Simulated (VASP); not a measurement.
Wanted: the native input for a VASP 6.6.1 run.

| Item | Value |
| --- | --- |
| Task | single point |
| Functional | r2SCAN |
| Potentials or basis | VASP PAW PBE potentials, release 64 (Al, N) |
| Cutoff | 660 eV |
| k mesh | 8 × 8 × 4 |
| Occupations | gaussian, width 0.01 eV |
| Spin | no spin polarisation |
| Dipole correction | no |
| Further INCAR settings | ALGO = Normal; EDIFF = 1e-06; NBANDS = 16 |

Crystal: AlN.

```
Al N
1.0
     3.10670    0.00000    0.00000
    -1.55335    2.69048    0.00000
     0.00000    0.00000    4.97852
Al N
2 2
Direct
  0.33333 0.66667 0.99920
  0.66667 0.33333 0.49920
  0.33333 0.66667 0.38080
  0.66667 0.33333 0.88080
```

One way to write it, as run:

POSCAR

```
AlN
1.0
    3.1066956632      0.0000000000      0.0000000000
   -1.5533478316      2.6904773662      0.0000000000
    0.0000000000      0.0000000000      4.9785179513
Al N
2 2
Direct
    0.3333333333      0.6666666667     -0.0008019551
    0.6666666667      0.3333333333      0.4991980449
    0.3333333333      0.6666666667      0.3808019551
    0.6666666667      0.3333333333      0.8808019551
```

INCAR.step1

```
SYSTEM = AlN
ALGO = Normal
EDIFF = 1E-5
ENCUT = 660
GGA = PE
GGA_COMPAT = .FALSE.
ISMEAR = 0
LASPH = .TRUE.
LCHARG = .FALSE.
LREAL = .FALSE.
LWAVE = .TRUE.
NBANDS = 16
NELM = 120
PREC = Accurate
SIGMA = 0.01
```

INCAR.step2

```
SYSTEM = AlN
ALGO = Normal
EDIFF = 1E-6
ENCUT = 660
GGA_COMPAT = .FALSE.
ISIF = 2
ISMEAR = 0
ISTART = 1
LASPH = .TRUE.
LCHARG = .FALSE.
LMIXTAU = .TRUE.
LREAL = .FALSE.
LWAVE = .FALSE.
METAGGA = R2SCAN
NBANDS = 16
NELM = 120
PREC = Accurate
SIGMA = 0.01
```

KPOINTS

```
k-points
0
G
  8 8 4
  0 0 0
```

Potentials or basis: VASP PAW PBE potentials, release 64 (Al, N).

Command:

```bash
$ cat potpaw_PBE.64/Al/POTCAR potpaw_PBE.64/N/POTCAR > POTCAR
$ cp INCAR.step1 INCAR
$ mpirun -np 1 vasp_std > vasp.out
$ cp INCAR.step2 INCAR
$ mpirun -np 1 vasp_std > vasp.out
```

Results of the run:

The pressure is -0.4 GPa and the band gap on the k mesh is 4.92 eV.

Caveat: the PAW data sets were made with another functional, which shifts forces and pressure a little.

It took 110 s on 1 thread of Intel(R) Xeon(R) Processor (Emerald Rapids), with other jobs on the host, peak memory 0.19 GiB.
